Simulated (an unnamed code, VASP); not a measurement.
# One calculation of SiSn2, two programs

```
Si Sn
1.0
     3.33078    0.00000    0.00000
    -1.66539    2.88454    0.00000
     0.00000    0.00000   15.13315
Si Sn
1 2
Cartesian
  0.0000 0.0000 0.0000
  0.0000 1.9230 2.1716
  0.0000 1.9230 12.9616
```

Change from the starting cell: species swapped into the MoS2 type (P-6m2, No. 187).

Alike in both runs: functional PBE; k mesh 8 × 8 × 2; occupations gaussian, width 0.2 eV; no spin polarisation.

The unnamed code relaxed the structure, and its values are those at the end. VASP's run is a single point on that final structure, the one shown.

|  | VASP | unnamed code |
| --- | --- | --- |
| version | VASP 6.6.1 | unnamed code |
| potentials or method | VASP PAW PBE potentials, release 64 (Si, Sn_d) | scalar-relativistic, plane waves, PAW |
| plane-wave cutoff (eV) | 500 | 420 |
| valence electrons in the cell | 32 | 32 |

```tsv
	VASP	unnamed code	unnamed code less VASP
gap on the k mesh at the Fermi level (eV)	none	none	-
rms of the force components (eV/Å)	0.029	0.029	-0.0005
```

A gap of «none» marks a metal or a gap that the smearing closes. The functional is the same, so the differences come from potentials, cutoffs and numerics.

How long it took:

|  | unnamed code | VASP |
| --- | --- | --- |
| wall time | 55 s | not given |
| run on | 1 thread | 1 core |
| processor | Intel Xeon Platinum 8488C (Sapphire Rapids) | Intel Xeon (Emerald Rapids) |
| launch command | `dft run input.yaml --threads 1 --pin off --max-ram 2560MiB --backend cpu --events-out ev --progress --plain --runs-dir out` | `mpirun -np 1 vasp_std > vasp.out` |

Each time is that of a single run on a shared host, so it is rough. The unnamed code's time covers its whole relaxation, of 12 steps. The unnamed code was a development build. These times show the scale of the cost.
